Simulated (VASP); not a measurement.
# H4NF in VASP: single point with r2SCAN

Aim: the single point of H4NF with r2SCAN.

Everything below comes from runs of VASP 6.6.1. Logs are shortened: lines on timing, memory, paths and dates and some standing lists are left out, and cuts for length are marked.

## 1. The cell of the first run

The typed cell holds 12 atoms: a = 4.451 Å, b = 4.451 Å, c = 7.183 Å, α = 90.00°, β = 90.00°, γ = 60.00°.

## 2. Single point, r2SCAN

POSCAR

```
H4NF
1.0
    2.2254770000      3.8546390000      0.0000000000
   -2.2254770000      3.8546390000      0.0000000000
    0.0000000000      0.0000000000      7.1829520000
H F N
8 2 2
Direct
    0.4575360000      0.0849280000      0.4280510000
    0.9150720000      0.5424640000      0.9280510000
    0.4575870000      0.4575710000      0.4280710000
    0.5424290000      0.9151580000      0.9280710000
    0.0848420000      0.4575710000      0.4280710000
    0.5424290000      0.5424130000      0.9280710000
    0.3333000000      0.3334000000      0.2170000000
    0.6666000000      0.6667000000      0.7170000000
    0.3333000000      0.3334000000      0.0000000000
    0.6666000000      0.6667000000      0.5000000000
    0.3333000000      0.3334000000      0.3781000000
    0.6666000000      0.6667000000      0.8781000000
```

INCAR.step1

```
ALGO = Normal
EDIFF = 1E-4
ENCUT = 520
GGA = PE
ISMEAR = -1
LASPH = True
LCHARG = False
LREAL = False
LWAVE = True
NBANDS = 28
NELM = 100
PREC = Accurate
SIGMA = 0.1
```

INCAR.step2

```
ALGO = Normal
EDIFF = 1E-6
ENCUT = 520
ISIF = 2
ISMEAR = -1
ISTART = 1
LASPH = True
LCHARG = False
LMIXTAU = True
LREAL = False
LWAVE = False
METAGGA = R2SCAN
NBANDS = 28
NELM = 100
PREC = Accurate
SIGMA = 0.1
```

KPOINTS

```
k-points
0
Gamma
  7 7 4
```

Potentials or basis: VASP PAW PBE potentials, release 64 (H, F, N).

Run with:

```sh
> cat potpaw_PBE.64/H/POTCAR potpaw_PBE.64/F/POTCAR potpaw_PBE.64/N/POTCAR > POTCAR
> cp INCAR.step1 INCAR
> mpirun -np 1 vasp_std > vasp.out
> cp INCAR.step2 INCAR
> mpirun -np 1 vasp_std > vasp.out
```

OUTCAR:

```text
EDIFF = 1E-6
   ENCUT = 520
   ISIF = 2
   ISMEAR = -1
   ISTART = 1
   LASPH = True
   LREAL = False
   METAGGA = R2SCAN
   NELM = 100
   PREC = Accurate

 ion  position               nearest neighbor table
   1  0.458  0.085  0.428-  11 1.02
   2  0.915  0.542  0.928-  12 1.02
   3  0.458  0.458  0.428-  11 1.02
   4  0.542  0.915  0.928-  12 1.02
   5  0.085  0.458  0.428-  11 1.02
   6  0.542  0.542  0.928-  12 1.02
   7  0.333  0.333  0.217-  11 1.16
   8  0.667  0.667  0.717-  12 1.16
   9  0.333  0.333  0.000-
  10  0.667  0.667  0.500-
  11  0.333  0.333  0.378-   3 1.02   5 1.02   1 1.02   7 1.16
  12  0.667  0.667  0.878-   6 1.02   4 1.02   2 1.02   8 1.16

  LATTYP: Found a hexagonal cell.
 ALAT       =     4.4509537964
 C/A-ratio  =     1.6138006208

  Lattice vectors:

 A1 = (   2.2254770000,  -3.8546390000,   0.0000000000)
 A2 = (   2.2254770000,   3.8546390000,   0.0000000000)
 A3 = (   0.0000000000,   0.0000000000,   7.1829520000)

Analysis of symmetry for initial positions (statically):
=====================================================================
 Subroutine PRICEL returns:
 Original cell was already a primitive cell.

 Routine SETGRP: Setting up the symmetry group for a
 hexagonal supercell.

 Subroutine GETGRP returns: Found  2 space group operations
 (whereof  1 operations were pure point group operations)
 out of a pool of 24 trial point group operations.

The static configuration has the point symmetry C_1 .
 The point group associated with its full space group is C_1h.

Analysis of symmetry for dynamics (positions and initial velocities):
=====================================================================
 Subroutine PRICEL returns:
 Original cell was already a primitive cell.

 Routine SETGRP: Setting up the symmetry group for a
 hexagonal supercell.

 Subroutine GETGRP returns: Found  2 space group operations
 (whereof  1 operations were pure point group operations)
 out of a pool of 24 trial point group operations.

The dynamic configuration has the point symmetry C_1 .
 The point group associated with its full space group is C_1h.

 Subroutine INISYM returns: Found  2 space group operations
 (whereof  1 operations are pure point group operations),
 and found     1 'primitive' translations

----------------------------------------------------------------------------------------

                                     Primitive cell

  volume of cell :     123.2366

  direct lattice vectors                    reciprocal lattice vectors
     2.225477000  3.854639000  0.000000000     0.224670936  0.129713833  0.000000000
    -2.225477000  3.854639000  0.000000000    -0.224670936  0.129713833  0.000000000
     0.000000000  0.000000000  7.182952000     0.000000000  0.000000000  0.139218527

  length of vectors
     4.450953796  4.450953796  7.182952000     0.259427654  0.259427654  0.139218527

  position of ions in fractional coordinates (direct lattice)
     0.457536000  0.084928000  0.428051000
     0.915072000  0.542464000  0.928051000
     0.457587000  0.457571000  0.428071000
     0.542429000  0.915158000  0.928071000
     0.084842000  0.457571000  0.428071000
     0.542429000  0.542413000  0.928071000
     0.333300000  0.333400000  0.217000000
     0.666600000  0.666700000  0.717000000
     0.333300000  0.333400000  0.000000000
     0.666600000  0.666700000  0.500000000
     0.333300000  0.333400000  0.378100000
     0.666600000  0.666700000  0.878100000

  ion indices of the primitive-cell ions
   primitive index   ion index
                 1           1
                 2           2
                 3           3
                 4           4
                 5           5
                 6           6
                 7           7
                 8           8
                 9           9
                10          10
                11          11
                12          12

----------------------------------------------------------------------------------------

 KPOINTS: k-points

Automatic generation of k-mesh.
 Grid dimensions read from file:
 generate k-points for:    7    7    4

 Generating k-lattice:

  Cartesian coordinates                     Fractional coordinates (reciprocal lattice)
     0.032095848  0.018530548  0.000000000     0.142857143  0.000000000  0.000000000
    -0.032095848  0.018530548  0.000000000     0.000000000  0.142857143  0.000000000
     0.000000000  0.000000000  0.034804632     0.000000000  0.000000000  0.250000000

  Length of vectors
     0.037061093  0.037061093  0.034804632

  Shift w.r.t. Gamma in fractional coordinates (k-lattice)
     0.000000000  0.000000000  0.000000000

 Subroutine IBZKPT returns following result:
 ===========================================

 Found     60 irreducible k-points:

 Following reciprocal coordinates:
            Coordinates               Weight
  0.000000  0.000000  0.000000      1.000000
  0.142857  0.000000  0.000000      4.000000
  0.142857  0.142857  0.000000      2.000000
  0.285714  0.000000  0.000000      4.000000
  0.285714  0.285714  0.000000      2.000000
  0.428571  0.000000  0.000000      4.000000
[... 16 lines left out ...]
  0.000000  0.285714  0.250000      4.000000
  0.428571  0.000000  0.250000      4.000000
 [... further k-points ...]
   k-points           NKPTS =     60   k-points in BZ     NKDIM =     60   number of bands    NBANDS=     28
   number of dos      NEDOS =    301   number of ions     NIONS =     12
   total plane-waves  NPLWV =  69984
   dimension x,y,z NGX =    36 NGY =   36 NGZ =   54
   dimension x,y,z NGXF=    72 NGYF=   72 NGZF=  108
   ions per type =               8   2   2
   NGX,Y,Z   is equivalent  to a cutoff of  13.45, 13.45, 12.50 a.u.
   NGXF,Y,Z  is equivalent  to a cutoff of  26.89, 26.89, 25.00 a.u.
 SYSTEM =  unknown system
   PREC   = accura    normal or accurate (medium, high low for compatibility)
   ISTART =      1    job   : 0-new  1-cont  2-samecut
   ICHARG =      0    charge: 1-file 2-atom 10-const
   ISPIN  =      1    spin polarized calculation?
   LNONCOLLINEAR =      F non collinear calculations
   LSORBIT =      F    spin-orbit coupling
   LASPH  =      T    aspherical Exc in radial PAW
   ENCUT  =  520.0 eV  38.22 Ry    6.18 a.u.   8.28  8.28 13.36*2*pi/ulx,y,z
   NELM   =    100;   NELMIN=  2; NELMDL=  0     # of ELM steps
   EDIFF  = 0.1E-05   stopping-criterion for ELM
   LREAL  =      F    real-space projection
   EDIFFG = 0.1E-04   stopping-criterion for IOM
   NSW    =      0    number of steps for IOM
   IBRION =     -1    ionic relax: 0-MD 1-quasi-New 2-CG
   NFREE  =      0    steps in history (QN), initial steepest desc. (CG)
   ISIF   =      2    stress and relaxation
   ISYM   =      2    0-nonsym 1-usesym 2-fastsym
   POTIM  = 0.5000    time-step for ionic-motion
   TEBEG  =    0.0;   TEEND  =   0.0 temperature during run
   PSTRESS=    0.0 pullay stress
   NELECT =      32.0000    total number of electrons
   NUPDOWN=      -1.0000    fix difference up-down
   EMIN   =  10.00;   EMAX   =-10.00  energy-range for DOS
   EFERMI =   0.00;   METHOD = LEGACY
   ISMEAR =    -1;   SIGMA  =   0.10  broadening in eV -4-tet -1-fermi 0-gaus
   EFERMI_NEDOS =   21; number of points for ismear=-14 and -15
   IALGO  =     38    algorithm
   IMIX   =      4    mixing-type and parameters
     AMIX     =   0.40;   BMIX     =  1.00
     AMIX_MAG =   1.60;   BMIX_MAG =  1.00
  volume/ion in A,a.u.               =      10.27        69.30
  Fermi-wavevector in a.u.,A,eV,Ry     =   1.044427  1.973681 14.841622  1.090828
  Thomas-Fermi vector in A             =   2.179180
   LORBIT       =      0    0 simple, 1 ext, 2 COOP (PROOUT), +10 PAW based schemes
   METAGGA = R2SCAN    functional components
   LHFCALC =     F    Hartree Fock is set to
   AEXX    =    0.0000 exact exchange contribution
   IVDW    =     0    specifies the selected vdW correction
   LEPSILON=     F    determine dielectric tensor
   LRPA    =     F    only Hartree local field effects (RPA)
 non-spin polarized calculation
  energy-cutoff  :      520.00
  volume of cell :      123.24
 maximum number of plane-waves:      3345
 NGX is ok and might be reduce to    36
   NGX = 17   NGY = 17   NGZ = 27

 number of electron      32.0000002 magnetization

 Free energy of the ion-electron system (eV)
  ---------------------------------------------------
  ext. energy  EPLUGINS =         0.00000000
  ---------------------------------------------------
  free energy    TOTEN  =       -63.07193357 eV

  energy without entropy =      -63.07193357  energy(sigma->0) =      -63.07193357

 E-fermi :  -2.3820     XC(G=0):  -6.8210

 val. band max:       -4.7666406523   @ k =   0.4286   0.4286   0.0000
 cond. band min:       1.8124870287   @ k =   0.0000   0.0000   0.0000
 fundamental gap:      6.5791276810
 Fermi energy:        -2.3819517534

 k-point     1 :       0.0000    0.0000    0.0000
  band No.  band energies     occupation
      1     -25.2477      2.00000
      2     -25.1671      2.00000
      3     -20.6808      2.00000
      4     -20.5358      2.00000
      5      -9.8623      2.00000
      6      -9.8610      2.00000
[... 20 lines left out ...]
     27       9.7573      0.00000
     28      11.5732      0.00000

 k-point     2 :       0.1429    0.0000    0.0000
  band No.  band energies     occupation
      1     -25.2349      2.00000
      2     -25.1607      2.00000
      3     -20.6935      2.00000
      4     -20.5611      2.00000
      5      -9.8992      2.00000
      6      -9.8876      2.00000
[... 674 lines left out ...]
 k-point    24 :       0.4286    0.0000    0.2500
  band No.  band energies     occupation
      1     -25.1698      2.00000
      2     -25.1469      2.00000
      3     -20.7251      2.00000
      4     -20.6844      2.00000
      5      -9.9657      2.00000
      6      -9.8870      2.00000
[... 20 lines left out ...]
     27      10.2285      0.00000
     28      10.4034      0.00000

 [... further k-points ...]

------------------------ aborting loop because EDIFF is reached ----------------------------------------

  FORCE on cell =-STRESS in cart. coord.  units (eV):
  Direction    XX          YY          ZZ          XY          YZ          ZX
  --------------------------------------------------------------------------------------
  -------------------------------------------------------------------------------------
  Total        1.8210832      1.8226847     -6.8795244      0.0000000      0.0000000     -0.0006692
  in kB       23.6755784     23.6963990    -89.4394704      0.0000000      0.0000000     -0.0087007
  external PRESSURE =     -14.0224977 kB  Pullay stress =       0.0000000 kB

 VOLUME and BASIS-vectors are now :
 -----------------------------------------------------------------------------
  energy-cutoff  :      520.00
  volume of cell :      123.24
      direct lattice vectors                 reciprocal lattice vectors
     2.225477000  3.854639000  0.000000000     0.224670936  0.129713833  0.000000000
    -2.225477000  3.854639000  0.000000000    -0.224670936  0.129713833  0.000000000
     0.000000000  0.000000000  7.182952000     0.000000000  0.000000000  0.139218527

 POSITION                                       TOTAL-FORCE (eV/Angst)
 -----------------------------------------------------------------------------------
      0.82923      2.09100      3.07467         0.526868     -0.304438     -0.010783
      0.82923      5.61828      6.66615         0.526868      0.304438     -0.010783
      0.00004      3.52760      3.07481        -0.001977      0.608406     -0.010169
     -0.82950      5.61847      6.66629        -0.527317      0.302462     -0.010370
     -0.82950      2.09081      3.07481        -0.527317     -0.302462     -0.010370
      0.00004      4.18167      6.66629        -0.001977     -0.608406     -0.010169
     -0.00022      2.56989      1.55870        -0.000301      0.000080      2.123245
     -0.00022      5.13939      5.15018        -0.000301     -0.000080      2.123245
     -0.00022      2.56989      0.00000         0.000452     -0.000478      0.449438
     -0.00022      5.13939      3.59148         0.000452      0.000478      0.449438
     -0.00022      2.56989      2.71587         0.002274     -0.002056     -2.541361
     -0.00022      5.13939      6.30735         0.002274      0.002056     -2.541361
 -----------------------------------------------------------------------------------
    total drift:                                0.000059      0.000000     -0.001361

  FREE ENERGIE OF THE ION-ELECTRON SYSTEM (eV)
  ---------------------------------------------------
  free  energy   TOTEN  =       -63.0719335740 eV

  energy  without entropy=      -63.0719335738  energy(sigma->0) =      -63.07193357
```

Run time: 22 min. Hardware: 1 thread of Intel Xeon 8259CL, shared host; peak memory 0.37 GiB.

What came out:

| Item | Value |
| --- | --- |
| Free energy | -63.0719 eV |
| Pressure | -1.4 GPa |
| Largest force | 2.541 eV/Å |
| Band gap on the k mesh | 6.58 eV (least direct gap 6.84 eV) |

Forces in eV/Å, atoms in the order of the input:
```
H    0.527 -0.304 -0.011
H    0.527  0.304 -0.011
H   -0.002  0.608 -0.010
H   -0.527  0.302 -0.010
H   -0.527 -0.302 -0.010
H   -0.002 -0.608 -0.010
H    0.000  0.000  2.123
H    0.000  0.000  2.123
F    0.000  0.000  0.449
F    0.000  0.000  0.449
N    0.002 -0.002 -2.541
N    0.002  0.002 -2.541
```

Stress tensor (GPa, compression positive):
```
 2.37  0.00  0.00
 0.00  2.37  0.00
 0.00  0.00 -8.94
```

Levels at points of the mesh, in eV from the valence-band top:
| k point | band 14 | band 15 | band 16 | band 17 | band 18 | band 19 |
| --- | --- | --- | --- | --- | --- | --- |
| (0.00, 0.00, 0.00) | -0.43 | -0.26 | -0.26 | 6.58 | 9.48 | 10.10 |
| (0.00, 0.00, 0.50) | -0.35 | -0.35 | -0.35 | 7.65 | 7.65 | 12.04 |

Caveat: the PAW data sets were made with another functional, which shifts forces and pressure a little; an odd mesh through Γ misses points on the zone boundary, where band edges can lie.
